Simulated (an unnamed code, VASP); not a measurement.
**P in VASP and in the unnamed code**

```xyz
4
Lattice="3.2440 0.0000 0.0000 0.0000 34.3993 0.0000 0.0000 0.0000 4.5254" Properties=species:S:1:pos:R:3 pbc="T T T"
P     0.0000   33.3486    2.6566
P     0.0000    1.0506    1.8688
P     1.6220    1.0506    0.3939
P     1.6220   33.3486    4.1315
```

Change from the starting cell: hydrostatic strain -1.4%.

Alike in both runs: task single point; functional r2SCAN; k mesh 8 × 2 × 6; no spin polarisation.

```csv
,VASP,unnamed code
version,VASP 6.6.1,unnamed code
potentials or method,"VASP PAW PBE potentials, release 64 (P)","plane waves, PAW"
plane-wave cutoff (eV),550,500
occupations,"gaussian, width 0.01 eV",fixed
valence electrons in the cell,20,20
```

The unnamed code gave:

* gap on the k mesh at the Fermi level (eV): 0.90
* rms of the force components (eV/Å): 0.013

Problem. Which values does VASP return?

Solution. gap on the k mesh at the Fermi level (eV): 0.93; rms of the force components (eV/Å): 0.072.

VASP's potentials were made for PBE, not for r2SCAN. Atom by atom the forces differ by 0.062 eV/Å (rms over components). The unnamed code's warnings: xc potential rough in thin density.

Time and hardware:

- unnamed code: 37 s of wall time on 4 threads of an Arm Neoverse N1, started by `dft run input.yaml --threads 4 --pin off --max-ram 3686MiB --backend cpu --events-out ev --progress --plain --runs-dir out`.

Each time is that of a single run on a host shared with other jobs, which can slow it. A run may also have computed things that aren't shown. The unnamed code was a development build.
